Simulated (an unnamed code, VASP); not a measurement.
# Li2ICl: VASP beside the unnamed code

File POSCAR:

```
Li2ICl
1.0
    1.9710172216      1.1379673235      6.3593292850
   -1.9710172216      1.1379673235      6.3593292850
    0.0000000000     -2.2759346470      6.3593292850
Cl I Li
1 1 2
Direct
    1.0000000000      0.0000000000      0.0000000000
    0.5000000000      0.5000000000      0.5000000000
    0.2602378181      0.2602378181      0.2602378181
    0.7397621819      0.7397621819      0.7397621819
```

The input INCAR.step1:

```
PREC = Accurate
ENCUT = 520
ISMEAR = 0
SIGMA = 0.01
LREAL = False
LASPH = True
NELM = 80
NBANDS = 18
GGA = PE
ALGO = Normal
EDIFF = 1E-4
LWAVE = True
LCHARG = False
```

Contents of INCAR.step2:

```
PREC = Accurate
ENCUT = 520
EDIFF = 1E-7
ISMEAR = 0
SIGMA = 0.01
LREAL = False
LASPH = True
NELM = 80
ALGO = Normal
ISIF = 2
LWAVE = False
LCHARG = False
METAGGA = R2SCAN
LMIXTAU = True
NBANDS = 18
ISTART = 1
```

Contents of KPOINTS:

```
regular mesh
0
Gamma
  6 6 6
```

Input for the unnamed code:

```yaml
crystal:
  lattice:
    - [1.9710172216, 1.1379673235, 6.359329285]
    - [-1.9710172216, 1.1379673235, 6.359329285]
    - [0.0, -2.275934647, 6.359329285]
  atoms:
    - { symbol: Cl, position: [1.0, 0.0, 0.0] }
    - { symbol: I, position: [0.5, 0.5, 0.5] }
    - { symbol: Li, position: [0.2602378181, 0.2602378181, 0.2602378181] }
    - { symbol: Li, position: [0.7397621819, 0.7397621819, 0.7397621819] }
kpoints:
  mp_grid: { grid: [6, 6, 6] }
hamiltonian:
  xc: r2scan
scf:
  occupations: { method: fixed }
  n_extra_bands: 5
output:
  forces: true
  stress: true
  eigenvalues: true
```

Alike in both runs: task single point; functional r2SCAN; k mesh 6 × 6 × 6; no spin polarisation.

```csv
,VASP,unnamed code
version,VASP 6.6.1,unnamed code
potentials or method,"VASP PAW PBE potentials, release 64 (Cl, I, Li_sv)","plane waves, PAW"
plane-wave cutoff (eV),520,500
occupations,"gaussian, width 0.01 eV",fixed
valence electrons in the cell,20,30
```

```csv
,VASP,unnamed code,unnamed code less VASP
gap on the k mesh at the Fermi level (eV),4.12,4.09,-0.024
rms of the force components (eV/Å),0.004,0.006,+0.0026
```

VASP's potentials were made for PBE, not for r2SCAN. Atom by atom the forces differ by 0.003 eV/Å (rms over components). VASP's potentials hold 20 valence electrons a cell and the unnamed code's 30, so a difference there can come from the potentials and not from the codes.

Spin-orbit coupling is off throughout. Noted on VASP's run: the cutoff is under 1.25 times that of the potentials, so the pressure is a little rough.

Cost of the runs:

|  | VASP | unnamed code |
| --- | --- | --- |
| wall time | not given | 4.7 s |
| run on | 1 core | 2 threads |
| processor | Intel Xeon 8481C | Arm Neoverse V1 |
| launch command | `mpirun -np 1 vasp_std > vasp.out` | `dft run input.yaml --threads 2 --pin off --max-ram 2764MiB --backend cpu --events-out ev --progress --plain --runs-dir out` |

Each time is that of a single run on a shared host, so it is rough. A run may also have computed things that aren't shown. The unnamed code was a development build.
